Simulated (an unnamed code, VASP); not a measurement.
**MgO in VASP and in the unnamed code**

```
CELL_PARAMETERS angstrom
2.10217 2.10217 0.00000
-2.10217 2.10217 0.00000
0.00000 2.10217 2.10217
ATOMIC_POSITIONS crystal
Mg 0.00000 0.00000 0.00000
O 0.50000 0.50000 0.00000
```

Alike in both runs: functional r2SCAN; k mesh 14 × 14 × 14; occupations fermi-dirac, width 0.08 eV; no spin polarisation.

The unnamed code relaxed the structure, and its values are those at the end. VASP's run is a single point on that final structure, the one shown.

```csv
,VASP,unnamed code
version,VASP 6.6.1,unnamed code
potentials or method,"VASP PAW PBE potentials, release 64 (Mg_sv, O)","PAW with the unnamed code's default frozen-core files, scalar-relativistic"
plane-wave cutoff (eV),920,500
valence electrons in the cell,16,16
```

The unnamed code gave:

```
gap on the k mesh at the Fermi level (eV) : 5.68
pressure (GPa)                            : 0.0
```

Question: What did VASP give for the same quantities?

Answer: gap on the k mesh at the Fermi level (eV): 5.70; pressure (GPa): 0.5.

VASP's potentials were made for PBE, not for r2SCAN. With one functional, cell and mesh, what is left measures potentials, basis and numerics.

Run times:

|  | VASP | unnamed code |
| --- | --- | --- |
| wall time | not given | 11 s |
| run on | 1 core | 1 thread |
| processor | Intel Xeon 6975P-C (Granite Rapids) | Arm Neoverse V2 |
| launch command | `mpirun -np 1 vasp_std > vasp.out` | `dft run input.yaml --threads 1 --pin off --max-ram 3072MiB --backend cpu --events-out ev --progress --plain --runs-dir out` |

Each run was timed once on a host shared with other jobs, which can slow it. The unnamed code's time covers its whole relaxation, of 4 steps. The unnamed code was a development build.
